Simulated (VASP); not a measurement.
# Al (Im-3m) in VASP: a series of runs

Aim: see how the results for Al move with the level of theory and the settings. Levels: LDA, PBEsol, r2SCAN. Tasks: single point.

Everything below comes from runs of VASP 6.6.1. Logs are shortened: lines on timing, memory, paths and dates and some standing lists are left out, and cuts for length are marked.

### Step 1. The cell of the first run

The structure is cubic, space group Im-3m (No. 229). The conventional cell has a = 3.235 Å, b = 3.235 Å, c = 3.235 Å, α = 90.00°, β = 90.00°, γ = 90.00°. Al (site symmetry m-3m) has 14 Al at 2.80 to 3.24 Å within 3.7 Å.

This isn't the form of Al at room conditions, which is fcc.

### Step 2. Single point, LDA

The input, INCAR:

```
SYSTEM = Al
PREC     = Accurate       ! precision mode
ENCUT    = 500            ! plane-wave cutoff, eV
EDIFF    = 1E-6           ! SCF threshold, eV
ISMEAR   = 1              ! smearing method
SIGMA    = 0.001          ! smearing width, eV
LREAL    = .FALSE.        ! projectors in reciprocal space
LASPH    = .TRUE.         ! aspherical terms in the spheres
NELM     = 120            ! most SCF steps
ALGO     = Normal         ! electronic algorithm
ISIF     = 2              ! what is computed and relaxed
LWAVE    = .FALSE.        ! write WAVECAR
LCHARG   = .TRUE.         ! write CHGCAR
LELF     = .TRUE.         ! ELF
LVHAR    = .TRUE.       
NBANDS   = 8              ! bands
GGA_COMPAT= .FALSE.
```

The input, KPOINTS:

```
Automatic mesh
0
G
  19 19 19
  0 0 0
```

The input, POSCAR:

```
Al
1.0
   -1.6176214535      1.6176214535      1.6176214535
    1.6176214535     -1.6176214535      1.6176214535
    1.6176214535      1.6176214535     -1.6176214535
Al
1
Direct
    0.0000000000      0.0000000000      0.0000000000
```

Potentials or basis: VASP PAW LDA potentials, release 64 (Al).

Run with:

```console
$ cat potpaw_LDA.64/Al/POTCAR > POTCAR
$ mpirun -np 1 vasp_std > vasp.out
```

OUTCAR:

```text
SYSTEM = Al
   PREC = Accurate
   ENCUT = 500
   EDIFF = 1E-6
   ISMEAR = 1
   LREAL = .FALSE.
   LASPH = .TRUE.
   NELM = 120
   ISIF = 2

 ion  position               nearest neighbor table
   1  0.000  0.000  0.000-

  LATTYP: Found a body centered cubic cell.
 ALAT       =     3.2352429070

  Lattice vectors:

 A1 = (  -1.6176214535,   1.6176214535,   1.6176214535)
 A2 = (   1.6176214535,  -1.6176214535,   1.6176214535)
 A3 = (   1.6176214535,   1.6176214535,  -1.6176214535)

Analysis of symmetry for initial positions (statically):
=====================================================================
 Subroutine PRICEL returns:
 Original cell was already a primitive cell.

 Routine SETGRP: Setting up the symmetry group for a
 body centered cubic supercell.

 Subroutine GETGRP returns: Found 48 space group operations
 (whereof 48 operations were pure point group operations)
 out of a pool of 48 trial point group operations.

The static configuration has the point symmetry O_h .

Analysis of symmetry for dynamics (positions and initial velocities):
=====================================================================
 Subroutine PRICEL returns:
 Original cell was already a primitive cell.

 Routine SETGRP: Setting up the symmetry group for a
 body centered cubic supercell.

 Subroutine GETGRP returns: Found 48 space group operations
 (whereof 48 operations were pure point group operations)
 out of a pool of 48 trial point group operations.

The dynamic configuration has the point symmetry O_h .

 Subroutine INISYM returns: Found 48 space group operations
 (whereof 48 operations are pure point group operations),
 and found     1 'primitive' translations

----------------------------------------------------------------------------------------

                                     Primitive cell

  volume of cell :      16.9313

  direct lattice vectors                    reciprocal lattice vectors
    -1.617621453  1.617621453  1.617621453     0.000000000  0.309095802  0.309095802
     1.617621453 -1.617621453  1.617621453     0.309095802  0.000000000  0.309095802
     1.617621453  1.617621453 -1.617621453     0.309095802  0.309095802  0.000000000

  length of vectors
     2.801802545  2.801802545  2.801802545     0.437127475  0.437127475  0.437127475

  position of ions in fractional coordinates (direct lattice)
     0.000000000  0.000000000  0.000000000

  ion indices of the primitive-cell ions
[... 75 lines left out ...]
   LREAL  =      F    real-space projection
   EDIFFG = 0.1E-04   stopping-criterion for IOM
   NSW    =      0    number of steps for IOM
   IBRION =     -1    ionic relax: 0-MD 1-quasi-New 2-CG
   NFREE  =      0    steps in history (QN), initial steepest desc. (CG)
   ISIF   =      2    stress and relaxation
   ISYM   =      2    0-nonsym 1-usesym 2-fastsym
   POTIM  = 0.5000    time-step for ionic-motion
   TEBEG  =    0.0;   TEEND  =   0.0 temperature during run
   PSTRESS=    0.0 pullay stress
   NELECT =       3.0000    total number of electrons
   NUPDOWN=      -1.0000    fix difference up-down
   EMIN   =  10.00;   EMAX   =-10.00  energy-range for DOS
   EFERMI =   0.00;   METHOD = LEGACY
   ISMEAR =     1;   SIGMA  =   0.00  broadening in eV -4-tet -1-fermi 0-gaus
   EFERMI_NEDOS =   21; number of points for ismear=-14 and -15
   IALGO  =     38    algorithm
   IMIX   =      4    mixing-type and parameters
     AMIX     =   0.40;   BMIX     =  1.00
     AMIX_MAG =   1.60;   BMIX_MAG =  1.00
  volume/ion in A,a.u.               =      16.93       114.26
  Fermi-wavevector in a.u.,A,eV,Ry     =   0.919500  1.737603 11.503455  0.845480
  Thomas-Fermi vector in A             =   2.044701
   LORBIT       =      0    0 simple, 1 ext, 2 COOP (PROOUT), +10 PAW based schemes
   GGA     = CA    functional components
   LHFCALC =     F    Hartree Fock is set to
   AEXX    =    0.0000 exact exchange contribution
   IVDW    =     0    specifies the selected vdW correction
   LEPSILON=     F    determine dielectric tensor
   LRPA    =     F    only Hartree local field effects (RPA)
 non-spin polarized calculation
 Methfessel and Paxton  Order N= 1 SIGMA  =   0.00
  energy-cutoff  :      500.00
  volume of cell :       16.93
 maximum number of plane-waves:       448
   NGX = 11   NGY = 11   NGZ = 11

 number of electron       3.0000000 magnetization

 Free energy of the ion-electron system (eV)
  ---------------------------------------------------
  ext. energy  EPLUGINS =         0.00000000
  ---------------------------------------------------
  free energy    TOTEN  =        -4.08527316 eV

  energy without entropy =       -4.08527178  energy(sigma->0) =       -4.08527270

 E-fermi :   7.5472     XC(G=0): -10.2518

 val. band max:        7.5465922203   @ k =  -0.3684   0.4211   0.1579
 cond. band min:       7.5472213056   @ k =  -0.4211  -0.4211   0.2105
 fundamental gap:      0.0006290852
 Fermi energy:         7.5471905523

 k-point     1 :       0.0000    0.0000    0.0000
  band No.  band energies     occupation
      1      -3.3921      2.00000
      2      20.5694      0.00000
      3      20.5694      0.00000
      4      20.5694      0.00000
      5      21.5844      0.00000
      6      21.5844      0.00000
      7      21.5844      0.00000
      8      23.6141      0.00000
[... 243 lines left out ...]
 k-point    24 :       0.3158    0.1053    0.0000
  band No.  band energies     occupation
      1       0.6196      2.00000
      2       7.7068      0.00000
      3      13.0931      0.00000
      4      15.7218      0.00000
      5      19.0169      0.00000
      6      21.3580      0.00000
      7      24.6057      0.00000
      8      28.2700      0.00000

 [... further k-points ...]

------------------------ aborting loop because EDIFF is reached ----------------------------------------

  FORCE on cell =-STRESS in cart. coord.  units (eV):
  Direction    XX          YY          ZZ          XY          YZ          ZX
  --------------------------------------------------------------------------------------
  -------------------------------------------------------------------------------------
  Total       -0.3024175     -0.3024175     -0.3024175      0.0000000      0.0000000      0.0000000
  in kB      -28.6171758    -28.6171758    -28.6171758      0.0000000      0.0000000      0.0000000
  external PRESSURE =     -28.6171758 kB  Pullay stress =       0.0000000 kB

 VOLUME and BASIS-vectors are now :
 -----------------------------------------------------------------------------
  energy-cutoff  :      500.00
  volume of cell :       16.93
      direct lattice vectors                 reciprocal lattice vectors
    -1.617621453  1.617621453  1.617621453     0.000000000  0.309095802  0.309095802
     1.617621453 -1.617621453  1.617621453     0.309095802  0.000000000  0.309095802
     1.617621453  1.617621453 -1.617621453     0.309095802  0.309095802  0.000000000

 POSITION                                       TOTAL-FORCE (eV/Angst)
 -----------------------------------------------------------------------------------
      0.00000      0.00000      0.00000        -0.000000     -0.000000      0.000000
 -----------------------------------------------------------------------------------
    total drift:                                0.000000      0.000000     -0.000000

  FREE ENERGIE OF THE ION-ELECTRON SYSTEM (eV)
  ---------------------------------------------------
  free  energy   TOTEN  =        -4.0852731562 eV

  energy  without entropy=       -4.0852717804  energy(sigma->0) =       -4.08527270
```

OSZICAR:

```text
N       E                     dE             d eps       ncg     rms          rms(c)
DAV:   1    -0.284013839087E+01   -0.28401E+01   -0.86978E+02  3552   0.197E+02
DAV:   2    -0.410822672745E+01   -0.12681E+01   -0.12366E+01  5024   0.179E+01
DAV:   3    -0.411420630507E+01   -0.59796E-02   -0.59698E-02  4296   0.132E+00
DAV:   4    -0.411421772931E+01   -0.11424E-04   -0.11424E-04  5280   0.544E-02
DAV:   5    -0.411421775142E+01   -0.22115E-07   -0.22685E-07  4376   0.153E-03    0.126E+00
DAV:   6    -0.409644204855E+01    0.17776E-01   -0.32471E-03  3792   0.217E-01    0.701E-01
DAV:   7    -0.408529645300E+01    0.11146E-01   -0.79363E-03  3912   0.333E-01    0.147E-01
DAV:   8    -0.408527334008E+01    0.23113E-04   -0.30280E-05  4776   0.364E-02    0.129E-02
DAV:   9    -0.408527315617E+01    0.18392E-06   -0.29105E-07  4584   0.225E-03
   1 F= -.40852732E+01 E0= -.40852727E+01  d E =-.137578E-05
```

It took 19 s on 1 thread of Intel Xeon 8259CL, shared host; peak memory 0.13 GiB.

What came out:

```
Free energy            : -4.0853 eV
Pressure               : -2.9 GPa
Band gap on the k mesh : zero (an odd number of electrons rules out a gap without spin polarisation)
```

### Step 3. Single point, PBEsol (17.61 Å³/atom)

This run uses another cell than the first one, of 17.61 Å³/atom.

The input, INCAR:

```
SYSTEM = Al
PREC = Accurate
ENCUT = 500
EDIFF = 1E-6
ISMEAR = -1
SIGMA = 0.05
LREAL = .FALSE.
LASPH = .TRUE.
NELM = 120
ALGO = Normal
ISIF = 2
LWAVE = .FALSE.
LCHARG = .TRUE.
GGA = PS
LELF = .TRUE.
LVHAR = .TRUE.
NBANDS = 8
GGA_COMPAT = .FALSE.
```

The input, KPOINTS:

```
regular mesh
0
G
  19 19 19
  0 0 0
```

The input, POSCAR:

```
Al
1.0
   -1.6389083874      1.6389083874      1.6389083874
    1.6389083874     -1.6389083874      1.6389083874
    1.6389083874      1.6389083874     -1.6389083874
Al
1
Direct
    0.0000000000      0.0000000000      0.0000000000
```

Potentials or basis: VASP PAW PBE potentials, release 64 (Al).

Run with:

```console
$ cat potpaw_PBE.64/Al/POTCAR > POTCAR
$ mpirun -np 1 vasp_std > vasp.out
```

Run time: 24 s. Hardware: 1 thread of Intel Xeon 8259CL, shared host; peak memory 0.15 GiB.

It converged, with:

* Free energy: -3.9836 eV
* Pressure: -3.8 GPa
* Band gap on the k mesh: zero (an odd number of electrons rules out a gap without spin polarisation)

Levels at points of the mesh, in eV from the Fermi level:
```csv
k point,band 1,band 2,band 3,band 4
"(0.00, 0.00, 0.00)",-10.69,12.85,12.85,12.85
```

Caveat: the cell stands under tension; the PAW data sets were made with another functional, which shifts forces and pressure a little.

### Step 4. Single point, r2SCAN

The input, POSCAR:

```
Al
1.0
   -1.6176214535      1.6176214535      1.6176214535
    1.6176214535     -1.6176214535      1.6176214535
    1.6176214535      1.6176214535     -1.6176214535
Al
1
Direct
    0.0000000000      0.0000000000      0.0000000000
```

The input, INCAR.step1:

```
PREC = Accurate
ENCUT = 550
ISMEAR = -1
SIGMA = 0.05
LREAL = False
LASPH = True
NELM = 120
NBANDS = 8
GGA = PE
ALGO = Normal
EDIFF = 1E-5
LWAVE = True
LCHARG = False
GGA_COMPAT = False
```

The input, INCAR.step2:

```
PREC = Accurate
ENCUT = 550
EDIFF = 1E-6
ISMEAR = -1
SIGMA = 0.05
LREAL = False
LASPH = True
NELM = 120
ALGO = Normal
ISIF = 2
LWAVE = False
LCHARG = False
METAGGA = R2SCAN
LMIXTAU = True
NBANDS = 8
ISTART = 1
GGA_COMPAT = False
```

The input, KPOINTS:

```
regular mesh
0
Gamma
  19 19 19
```

Run with:

```console
$ cat potpaw_PBE.64/Al/POTCAR > POTCAR
$ cp INCAR.step1 INCAR
$ mpirun -np 1 vasp_std > vasp.out
$ cp INCAR.step2 INCAR
$ mpirun -np 1 vasp_std > vasp.out
```

Run time: 72 s. Hardware: 1 thread of Intel Xeon 8259CL, shared host; peak memory 0.16 GiB.

It converged, with:

- Free energy: -6.6169 eV
- Pressure: -3.5 GPa
- Band gap on the k mesh: zero (an odd number of electrons rules out a gap without spin polarisation)

Levels at points of the mesh, in eV from the Fermi level:
| k point | band 1 | band 2 | band 3 | band 4 | band 5 |
| --- | --- | --- | --- | --- | --- |
| (0.00, 0.00, 0.00) | -11.71 | 13.85 | 13.85 | 13.85 | 15.49 |

Caveat: the cell stands under tension; the PAW data sets were made with another functional, which shifts forces and pressure a little.

### Step 5. Overview

```csv
level,potentials or basis,cell,cutoff (eV),smearing,gap on the mesh (eV),pressure (GPa)
LDA,"VASP PAW LDA potentials, release 64 (Al)","a = 2.802 Å, angles 109.5°, 1 atom",500,methfessel-paxton 0.001 eV,none,-2.9
PBEsol,"VASP PAW PBE potentials, release 64 (Al)","a = 2.839 Å, angles 109.5°, 1 atom",500,fermi-dirac 0.05 eV,none,-3.8
r2SCAN,"VASP PAW PBE potentials, release 64 (Al)","a = 2.802 Å, angles 109.5°, 1 atom",550,fermi-dirac 0.05 eV,none,-3.5
```

Alike in all rows: task single point; no spin polarisation; k mesh 19 × 19 × 19.

Caveats: the cell stands under tension (at least some runs); the PAW data sets were made with another functional, which shifts forces and pressure a little (at least some runs).

Total energies depend on the potentials used, so only differences within one code and one set of settings carry meaning.

The gap in the log of VASP goes by the Fermi energy; the results here count the filled bands.